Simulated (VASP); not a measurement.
Runs of VASP 6.6.1 on GaP. The structure is that of space group R-3m (No. 166), or close to it. The cells are those of the table. 

| cell | gap on the mesh (eV) | pressure (GPa) | largest force (eV/Å) |
| --- | --- | --- | --- |
| a = 7.030 Å, angles 29.6°, 4 atoms | 0.14 | 11.2 | 1.28 |
| a = 6.520 Å, angles 35.6°, 4 atoms | (a) | (b) | 1.27 |
| a = 6.381 Å, angles 37.0°, 4 atoms | 0.19 | 3.1 | 2.23 |
| a = 7.003 Å, angles 30.8°, 4 atoms | 0.56 | 4.5 | 0.81 |
| a = 6.713 Å, angles 31.9°, 4 atoms | (c) | 10.1 | 0.50 |

Alike in all rows: task single point; level PBE; potentials or basis VASP PAW PBE potentials, release 64 (Ga_d, P); no spin polarisation; k mesh 9 × 9 × 9; cutoff (eV) 520; smearing gaussian 0.05 eV.

Problem. Estimate the missing entries.

Solution. (a) 0.50; (b) 1.5; (c) 0.66.

Caveats: semilocal functionals underestimate gaps, and a narrow one can read as zero; forces of over 1 eV/Å act on the atoms, so gaps and moduli don't describe the material at rest (at least some runs); the stress differs along the axes, from -6 to 20 GPa (at least some runs); the stress differs along the axes, from -4 to 12 GPa (at least some runs); the stress differs along the axes, from -6 to 10 GPa (at least some runs); the stress differs along the axes, from 5 to 13 GPa (at least some runs).

A k mesh can miss the band edges, and the runs leave out spin-orbit coupling on Ga.

Run times: 5 timed runs behind this (PBE single point; inputs of 4 atoms) needed 3.7 to 6.3 min of wall time each (median 4.9 min), on one MPI rank of AMD EPYC 9R14 (Zen 4) or AMD EPYC 9R45 (Zen 5). Launch command: `mpirun -np 1 vasp_std > vasp.out`. The hosts were shared with other jobs, which can slow a run.
